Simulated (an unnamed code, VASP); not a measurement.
**BN: VASP beside the unnamed code**

Contents of INCAR:

```
PREC = Accurate ; ENCUT = 520
EDIFF = 1E-6 ; ISMEAR = 0
SIGMA = 0.05 ; LREAL = False
LASPH = True ; NELM = 60
ALGO = Normal ; ISIF = 2
LWAVE = False ; LCHARG = False
NBANDS = 16
```

File KPOINTS:

```
regular mesh
0
Gamma
  12 12 4
```

The input POSCAR:

```
BN
1.0
    2.3112816974      0.0000000000      0.0000000000
   -1.1556408487      2.0016286652      0.0000000000
    0.0000000000      0.0000000000      6.8062623424
B N
2 2
Direct
    0.3333333333      0.6666666667      0.2500000000
    0.6666666667      0.3333333333      0.7500000000
    0.3333333333      0.6666666667      0.7500000000
    0.6666666667      0.3333333333      0.2500000000
```

Input for the unnamed code:

```yaml
crystal:
  lattice:
    - [2.3112816974, 0.0, 0.0]
    - [-1.1556408487, 2.0016286652, 0.0]
    - [0.0, 0.0, 6.8062623424]
  atoms:
    - { symbol: B, position: [0.3333333333, 0.6666666667, 0.25] }
    - { symbol: B, position: [0.6666666667, 0.3333333333, 0.75] }
    - { symbol: "N", position: [0.3333333333, 0.6666666667, 0.75] }
    - { symbol: "N", position: [0.6666666667, 0.3333333333, 0.25] }
basis:
  ecutwfc: 520.0
kpoints:
  mp_grid: { grid: [12, 12, 4] }
hamiltonian:
  xc: lda
  pseudopotentials: { kind: paw, paw: { folder: soft_1 } }
scf:
  occupations: { method: gaussian, width: 0.05 }
output:
  forces: true
  stress: true
  eigenvalues: true
```

Alike in both runs: task single point; functional LDA; k mesh 12 × 12 × 4; occupations gaussian, width 0.05 eV; no spin polarisation.

|  | VASP | unnamed code |
| --- | --- | --- |
| version | VASP 6.6.1 | unnamed code |
| potentials or method | VASP PAW LDA potentials, release 64 (B, N), cutoff 520 eV | scalar-relativistic, plane waves, PAW |
| valence electrons in the cell | 16 | 16 |

The unnamed code gave:

```
gap on the k mesh at the Fermi level (eV) : 4.47
least direct gap on the mesh (eV)         : 5.09
```

Estimate VASP's values.

gap on the k mesh at the Fermi level (eV): 4.45; least direct gap on the mesh (eV): 5.08.

LDA's correlation is that of Perdew and Zunger in VASP and of Perdew and Wang (1992) in the unnamed code.

How long it took:

- unnamed code: 1.2 s of wall time on 1 thread of an Intel Xeon 6975P-C (Granite Rapids), started by `dft run input.yaml --threads 1 --pin off --max-ram 2048MiB --backend cpu --events-out ev --progress --plain --runs-dir out`.

Each time is that of a single run on a shared host, so it is rough. A time includes anything else that the run computed. The unnamed code was a development build. These times show the scale of the cost.
